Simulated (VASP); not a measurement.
Input of a VASP 6.6.1 run:

The input INCAR:

```
SYSTEM = Si2W
PREC = Accurate
ENCUT = 520
EDIFF = 1E-8
ISMEAR = -1
SIGMA = 0.05
LREAL = .FALSE.
LASPH = .TRUE.
NELM = 100
ALGO = Normal
ISIF = 2
LWAVE = .FALSE.
LCHARG = .FALSE.
GGA = PE
LEFG = .TRUE.
ISYM = 0
NBANDS = 18
```

KPOINTS

```
Automatic mesh
0
G
  11 11 14
  0 0 0
```

POSCAR

```
Si2W
1.0
   -1.6381200000      1.6381200000      3.9400000000
    1.6381200000     -1.6381200000      3.9400000000
    1.6381200000      1.6381200000     -3.9400000000
Si W
2 1
Direct
    0.3330000000      0.3330000000      0.0000000000
    0.6670000000      0.6670000000      0.0000000000
    0.0000000000      0.0000000000      0.0000000000
```

Potentials or basis: VASP PAW PBE potentials, release 64 (Si, W_sv).

Launch:

```sh
$ cat potpaw_PBE.64/Si/POTCAR potpaw_PBE.64/W_sv/POTCAR > POTCAR
$ mpirun -np 1 vasp_std > vasp.out
```

What does it give for the largest force?

0.293 eV/Å.

What does it give for the pressure?

-6.2 GPa.

Estimate the band gap on the k mesh.

zero (bands 11 and 12 overlap by 1.07 eV).

Forces in eV/Å, atoms in the order of the input:
```
Si  -0.001 -0.001  0.293
Si   0.001  0.001 -0.293
W    0.000  0.000  0.000
```

Caveat: the cell differs from its parent crystal (equal xx and yy strain of +2 %); the cell stands under tension; without QUAD_EFG the Cq values of the log hold for a quadrupole moment of 1 mb, not for the nuclei; spin-orbit coupling is left out, which moves the levels of the heavy elements.

Run time: the VASP run behind this (3 atoms in its input) took 5 min on one MPI rank of Intel Xeon 6975P-C (Granite Rapids). The host was shared with other jobs, which can slow a run.
